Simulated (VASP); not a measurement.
# LiHF2 in VASP: further runs, part 2 of 2

VASP 6.6.1. The steps go on from the part before.

### 4 Single point, r2SCAN

POSCAR reads:

```
LiHF2
1.0
    2.5474960000     -1.5348990000      0.0000000000
    2.5474960000      1.5348990000      0.0000000000
   -2.5269440000      0.0000000000      4.2015200000
Li H F
1 1 2
Direct
    0.0000000000      0.0000000000      0.0000000000
    0.0000000000      0.0000000000      0.5000000000
    0.2098030000      0.2098030000      0.7507020000
    0.7901970000      0.7901970000      0.2492980000
```

INCAR.step1 reads:

```
SYSTEM = LiHF2
PREC = Accurate ; ENCUT = 830
ISMEAR = 0 ; SIGMA = 0.01
LREAL = .FALSE. ; LASPH = .TRUE.
NELM = 120 ; NBANDS = 17
GGA = PE ; ALGO = Normal
EDIFF = 1E-5 ; LWAVE = .TRUE.
LCHARG = .FALSE. ; GGA_COMPAT = .FALSE.
```

INCAR.step2 reads:

```
SYSTEM = LiHF2
PREC = Accurate ; ENCUT = 830
EDIFF = 1E-6 ; ISMEAR = 0
SIGMA = 0.01 ; LREAL = .FALSE.
LASPH = .TRUE. ; NELM = 120
ALGO = Normal ; ISIF = 2
LWAVE = .FALSE. ; LCHARG = .FALSE.
METAGGA = R2SCAN ; LMIXTAU = .TRUE.
NBANDS = 17 ; ISTART = 1
GGA_COMPAT = .FALSE.
```

KPOINTS reads:

```
regular mesh
0
G
  4 4 3
  0 0 0
```

Potentials or basis: VASP PAW PBE potentials, release 64 (Li_sv, H, F).

Launch:

```bash
cat potpaw_PBE.64/Li_sv/POTCAR potpaw_PBE.64/H/POTCAR potpaw_PBE.64/F/POTCAR > POTCAR
cp INCAR.step1 INCAR
mpirun -np 1 vasp_std > vasp.out
cp INCAR.step2 INCAR
mpirun -np 1 vasp_std > vasp.out
```

OUTCAR:

```text
SYSTEM = LiHF2
   PREC = Accurate
   ENCUT = 830
   EDIFF = 1E-6
   ISMEAR = 0
   LREAL = .FALSE.
   LASPH = .TRUE.
   NELM = 120
   ISIF = 2
   METAGGA = R2SCAN
   ISTART = 1

 ion  position               nearest neighbor table
   1  0.000  0.000  0.000-   3 2.00   4 2.00   4 2.04   4 2.04   3 2.04   3 2.04
   2  0.000  0.000  0.500-   3 1.14   4 1.14
   3  0.210  0.210  0.751-   2 1.14   1 2.00   1 2.04   1 2.04
   4  0.790  0.790  0.249-   2 1.14   1 2.00   1 2.04   1 2.04
[... 531 lines left out ...]

  FORCE on cell =-STRESS in cart. coord.  units (eV):
  Direction    XX          YY          ZZ          XY          YZ          ZX
  --------------------------------------------------------------------------------------
  -------------------------------------------------------------------------------------
  Total       -0.3240247     -0.6301136      0.0609267      0.0000000      0.0000000     -0.4368557
  in kB      -15.8000668    -30.7255537      2.9709054      0.0000000      0.0000000    -21.3019252
  external PRESSURE =     -14.5182384 kB  Pullay stress =       0.0000000 kB

 VOLUME and BASIS-vectors are now :
 -----------------------------------------------------------------------------
  energy-cutoff  :      830.00
  volume of cell :       32.86
      direct lattice vectors                 reciprocal lattice vectors
     2.547496000 -1.534899000  0.000000000     0.196271162 -0.325754333  0.118044478
     2.547496000  1.534899000  0.000000000     0.196271162  0.325754333  0.118044478
    -2.526944000  0.000000000  4.201520000     0.000000000  0.000000000  0.238009101

 POSITION                                       TOTAL-FORCE (eV/Angst)
 -----------------------------------------------------------------------------------
      0.00000      0.00000      0.00000        -0.000000      0.000000      0.000000
     -1.26347      0.00000      2.10076         0.000000      0.000000      0.000000
     -0.82804      0.00000      3.15409        -0.067126      0.000000      0.047973
      3.39609      0.00000      1.04743         0.067126      0.000000     -0.047973
 -----------------------------------------------------------------------------------
    total drift:                               -0.000000     -0.000000      0.000000

  FREE ENERGIE OF THE ION-ELECTRON SYSTEM (eV)
  ---------------------------------------------------
  free  energy   TOTEN  =       -21.8917636051 eV

  energy  without entropy=      -21.8917636051  energy(sigma->0) =      -21.89176361
```

OSZICAR.step1:

```text
N       E                     dE             d eps       ncg     rms          rms(c)
DAV:   1     0.115963184049E+03    0.11596E+03   -0.12189E+04   578   0.148E+03
DAV:   2    -0.137141972452E+02   -0.12968E+03   -0.12590E+03   749   0.309E+02
DAV:   3    -0.190660805946E+02   -0.53519E+01   -0.53229E+01   755   0.559E+01
DAV:   4    -0.191965059088E+02   -0.13043E+00   -0.13037E+00   643   0.942E+00
DAV:   5    -0.192000180709E+02   -0.35122E-02   -0.35120E-02   718   0.133E+00    0.640E+00
DAV:   6    -0.181626688752E+02    0.10373E+01   -0.22307E+00   587   0.132E+01    0.209E+00
DAV:   7    -0.181515984310E+02    0.11070E-01   -0.90574E-02   704   0.256E+00    0.131E+00
DAV:   8    -0.181573962334E+02   -0.57978E-02   -0.39186E-02   644   0.208E+00    0.158E-01
DAV:   9    -0.181580119648E+02   -0.61573E-03   -0.38037E-03   669   0.536E-01    0.792E-02
DAV:  10    -0.181582933375E+02   -0.28137E-03   -0.24506E-04   607   0.174E-01    0.224E-02
DAV:  11    -0.181583312361E+02   -0.37899E-04   -0.66637E-05   628   0.740E-02    0.140E-02
DAV:  12    -0.181583353744E+02   -0.41383E-05   -0.10510E-05   510   0.291E-02
   1 F= -.18158335E+02 E0= -.18158335E+02  d E =-.693550E-55
```

It took 62 s on 1 thread of Intel Xeon 8259CL, shared host; peak memory 0.19 GiB.

What came out:

- Free energy: -21.8918 eV
- Pressure: -1.5 GPa
- Largest force: 0.083 eV/Å
- Band gap on the k mesh: 9.44 eV

Forces in eV/Å, atoms in the order of the input:
```
Li   0.000  0.000  0.000
H    0.000  0.000  0.000
F   -0.067  0.000  0.048
F    0.067  0.000 -0.048
```

Stress tensor (GPa, compression positive):
```
-1.58  0.00 -2.13
 0.00 -3.07  0.00
-2.13  0.00  0.30
```

Levels at points of the mesh, in eV from the valence-band top:
```
           k point  band 5  band 6  band 7  band 8  band 9  band 10  band 11  band 12  band 13  band 14
(0.00, 0.00, 0.00)   -0.34   -0.31   -0.22   -0.20    0.00     9.44    13.94    19.14    20.15    20.62
(0.50, 0.00, 0.00)   -2.25   -1.41   -1.05   -0.87   -0.13    14.58    15.50    16.12    18.29    19.38
(0.50, 0.50, 0.00)   -2.52   -1.23   -0.60   -0.59   -0.06    14.20    15.12    16.51    16.75    19.24
```

Caveat: the k points lie up to 0.63 Å⁻¹ apart; the PAW data sets were made with another functional, which shifts forces and pressure a little.

### 5 Single point, r2SCAN

Changes to POSCAR since step 4:

```diff
@@ -11,2 +11,2 @@
     0.2098030000      0.2098030000      0.7507020000
-    0.7901970000      0.7901970000      0.2492980000
+    0.8000105581      0.8000105581      0.2492980000
```

INCAR.step1 reads:

```
SYSTEM = LiHF2
PREC = Accurate ; ENCUT = 830
ISMEAR = 0 ; SIGMA = 0.01
LREAL = .False. ; LASPH = .True.
NELM = 120 ; NBANDS = 17
GGA = PE ; ALGO = Normal
EDIFF = 1E-5 ; LWAVE = .True.
LCHARG = .False. ; GGA_COMPAT = .False.
```

INCAR.step2 reads:

```
SYSTEM = LiHF2
PREC = Accurate ; ENCUT = 830
EDIFF = 1E-6 ; ISMEAR = 0
SIGMA = 0.01 ; LREAL = .False.
LASPH = .True. ; NELM = 120
ALGO = Normal ; ISIF = 2
LWAVE = .False. ; LCHARG = .True.
METAGGA = R2SCAN ; LMIXTAU = .True.
LELF = .True. ; LVHAR = .True.
NBANDS = 17 ; ISTART = 1
GGA_COMPAT = .False.
```

KPOINTS reads:

```
Automatic mesh
0
Gamma
  4 4 3
  0 0 0
```

Launch:

```bash
cat potpaw_PBE.64/Li_sv/POTCAR potpaw_PBE.64/H/POTCAR potpaw_PBE.64/F/POTCAR > POTCAR
cp INCAR.step1 INCAR
mpirun -np 1 vasp_std > vasp.out
cp INCAR.step2 INCAR
mpirun -np 1 vasp_std > vasp.out
```

Wall time 61 s (1 thread of Intel Xeon 8259CL, shared host); peak memory 0.19 GiB.

It converged, with:

```
Free energy            : -21.8893 eV
Pressure               : -0.4 GPa
Largest force          : 0.315 eV/Å
Band gap on the k mesh : 9.46 eV (least direct gap 9.46 eV)
```

Forces on the atoms (eV/Å):
```
Li   0.043  0.000 -0.026
H    0.118  0.000  0.021
F    0.001  0.000  0.276
F   -0.162  0.000 -0.270
```

Stress tensor (GPa, compression positive):
```
-1.09  0.00 -1.54
 0.00 -3.03  0.00
-1.54  0.00  2.83
```

Levels at points of the mesh, in eV from the valence-band top:
```csv
k point,band 6,band 7,band 8,band 9,band 10,band 11,band 12,band 13
"(0.00, 0.00, 0.00)",-0.34,-0.25,-0.20,-0.01,9.46,13.97,19.12,20.34
"(0.50, 0.00, 0.00)",-1.42,-1.08,-0.86,-0.13,14.57,15.57,16.07,18.25
"(0.50, 0.50, 0.00)",-1.25,-0.70,-0.63,-0.07,14.22,15.27,16.54,16.81
```

Caveat: the k points lie up to 0.63 Å⁻¹ apart; the PAW data sets were made with another functional, which shifts forces and pressure a little.

### 6 Single point, r2SCAN

Changes to POSCAR since step 5:

```diff
@@ -11,2 +11,2 @@
     0.2098030000      0.2098030000      0.7507020000
-    0.8000105581      0.8000105581      0.2492980000
+    0.8098241162      0.8098241162      0.2492980000
```

INCAR.step1 reads:

```
SYSTEM = LiHF2
PREC = Accurate
ENCUT = 830
ISMEAR = 0
SIGMA = 0.01
LREAL = .False.
LASPH = .True.
NELM = 120
NBANDS = 17
GGA = PE
ALGO = Normal
EDIFF = 1E-5
LWAVE = .True.
LCHARG = .False.
GGA_COMPAT = .False.
```

INCAR.step2 reads:

```
SYSTEM = LiHF2
PREC = Accurate
ENCUT = 830
EDIFF = 1E-6
ISMEAR = 0
SIGMA = 0.01
LREAL = .False.
LASPH = .True.
NELM = 120
ALGO = Normal
ISIF = 2
LWAVE = .False.
LCHARG = .False.
METAGGA = R2SCAN
LMIXTAU = .True.
NBANDS = 17
ISTART = 1
GGA_COMPAT = .False.
```

KPOINTS is that of step 5.

Potentials or basis: VASP PAW PBE potentials, release 64 (Li_sv, H, F).

Launch:

```bash
cat potpaw_PBE.64/Li_sv/POTCAR potpaw_PBE.64/H/POTCAR potpaw_PBE.64/F/POTCAR > POTCAR
cp INCAR.step1 INCAR
mpirun -np 1 vasp_std > vasp.out
cp INCAR.step2 INCAR
mpirun -np 1 vasp_std > vasp.out
```

It took 61 s on 1 thread of Intel Xeon 8259CL, shared host; peak memory 0.19 GiB.

Results (log left out):

```yaml
Free_energy: -21.8752 eV
Pressure: 0.7 GPa
Largest_force: 0.630 eV/Å
Band_gap_on_the_k_mesh: 9.45 eV (least direct gap 9.46 eV)
```

Forces on the atoms (eV/Å):
```
Li   0.117  0.000 -0.077
H    0.228  0.000  0.067
F    0.052  0.000  0.500
F   -0.397  0.000 -0.490
```

Stress tensor (GPa, compression positive):
```
-0.56  0.00 -1.14
 0.00 -2.97  0.00
-1.14  0.00  5.54
```

Levels at points of the mesh, in eV from the valence-band top:
```
           k point  band 5  band 6  band 7  band 8  band 9  band 10  band 11  band 12  band 13  band 14
(0.00, 0.00, 0.00)   -0.46   -0.39   -0.26   -0.21   -0.01     9.45    13.99    19.03    20.55    20.55
(0.50, 0.00, 0.00)   -2.34   -1.44   -1.15   -0.84   -0.13    14.54    15.57    16.00    18.21    19.29
(0.50, 0.50, 0.00)   -2.57   -1.29   -0.80   -0.68   -0.08    14.21    15.37    16.54    16.89    19.27
```

Caveat: the k points lie up to 0.63 Å⁻¹ apart; the PAW data sets were made with another functional, which shifts forces and pressure a little. A k mesh can miss the band edges.

### 7 Overview

| cell | gap on the mesh (eV) | pressure (GPa) | largest force (eV/Å) |
| --- | --- | --- | --- |
| as given, atomic positions A | 9.34 | -3.3 | 0.63 |
| as given, atomic positions B | 9.40 | -2.4 | 0.34 |
| as given, atomic positions C | 9.44 | -1.5 | 0.08 |
| as given, atomic positions D | 9.46 | -0.4 | 0.31 |
| as given, atomic positions E | 9.45 | 0.7 | 0.63 |

Alike in all rows: task single point; level r2SCAN; potentials or basis VASP PAW PBE potentials, release 64 (Li_sv, H, F); no spin polarisation; k mesh 4 × 4 × 3; cutoff (eV) 830; smearing gaussian 0.01 eV.

Caveats: all runs use coarse meshes; the PAW data sets were made with another functional, which shifts forces and pressure a little.

Absolute energies hang on the potentials; compare differences alone.
